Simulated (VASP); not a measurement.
Set up this calculation in VASP 6.6.1, as the native input.

| Item | Value |
| --- | --- |
| Task | single point |
| Functional | PBEsol |
| Potentials or basis | VASP PAW PBE potentials, release 64 (Ca_sv, F) |
| Cutoff | 520 eV |
| k mesh | 2 × 2 × 1 |
| Occupations | fermi-dirac, width 0.02 eV |
| Spin | no spin polarisation |
| Dipole correction | no |
| Further INCAR settings | ALGO = Normal; EDIFF = 1e-06; NBANDS = 119; NELMDL = -8 |

The structure of Ca9F16 lies in POSCAR:

```
Ca9F16
1.0
    5.2786000000      0.0000000000      0.0000000000
    0.0000000000      5.2786000000      0.0000000000
    0.0000000000      0.0000000000     22.2375500000
Ca F
9 16
Direct
    0.0000000000      0.0000000000      0.0449689826
   -0.0120297048      0.5053233812      0.1609664734
    0.4891259046     -0.0371878907      0.1710979852
    0.5000000000      0.5000000000      0.0449689826
    0.0041109385      0.0071609897      0.2889571918
    0.0124085932      0.4868146857      0.4103059914
    0.4842950782     -0.0201568598      0.4134403295
    0.5186034176      0.4964195052      0.2929189591
   -0.0704921760      0.0310498996      0.5247205740
    0.2282044481      0.7424317054      0.2309247197
    0.2523964688      0.2954002955      0.2312395026
    0.2499905278      0.2499905278      0.1043145490
    0.2499905278      0.7500094722      0.1043145490
    0.7500094722      0.7500094722      0.1043145490
    0.7500094722      0.2499905278      0.1043145490
    0.8238358656      0.2232599553      0.2112193115
    0.7453491456      0.7161368545      0.2221287867
    0.1523320577      0.8228886447      0.4609365690
    0.1971545486      0.3342742394      0.4918257632
    0.2602015686      0.2369946577      0.3584972265
    0.2751297693      0.7526048573      0.3413910255
    0.7738983821      0.7632137309      0.3573595113
    0.7647482287      0.2511082484      0.3393764151
    0.7237903990      0.2476793089      0.4595245429
    0.6660099269      0.7703936650      0.4978426131
```

The input as run:

INCAR

```
PREC     = Accurate       # precision mode
ENCUT    = 520            # plane-wave cutoff, eV
EDIFF    = 1E-6           # SCF threshold, eV
ISMEAR   = -1             # smearing method
SIGMA    = 0.02           # smearing width, eV
LREAL    = False          # projectors in reciprocal space
LASPH    = True           # aspherical terms in the spheres
NELM     = 120            # most SCF steps
ALGO     = Normal         # electronic algorithm
ISIF     = 2              # what is computed and relaxed
LWAVE    = False          # write WAVECAR
LCHARG   = False          # write CHGCAR
GGA      = PS             # functional
NBANDS   = 119            # bands
GGA_COMPAT= False        
NELMDL   = -8
```

KPOINTS

```
Automatic mesh
0
Gamma
  2 2 1
```

Potentials or basis: VASP PAW PBE potentials, release 64 (Ca_sv, F).

Command:

```bash
$ cat potpaw_PBE.64/Ca_sv/POTCAR potpaw_PBE.64/F/POTCAR > POTCAR
$ mpirun -np 1 vasp_std > vasp.out
```

It gave:

| Item | Value |
| --- | --- |
| Largest force | 2.792 eV/Å |
| Band gap on the k mesh | zero (bands 101 and 102 overlap by 0.58 eV) |

Caveat: the k points lie up to 0.60 Å⁻¹ apart, too coarse for converged energies and pressures of a metal; there is no dipole correction, which matters where the two faces differ; the PAW data sets were made with another functional, which shifts forces and pressure a little.

Run time: 14 min on 1 thread of Oxide Virtual Turin-like Processor (shared host), peak memory 0.61 GiB.
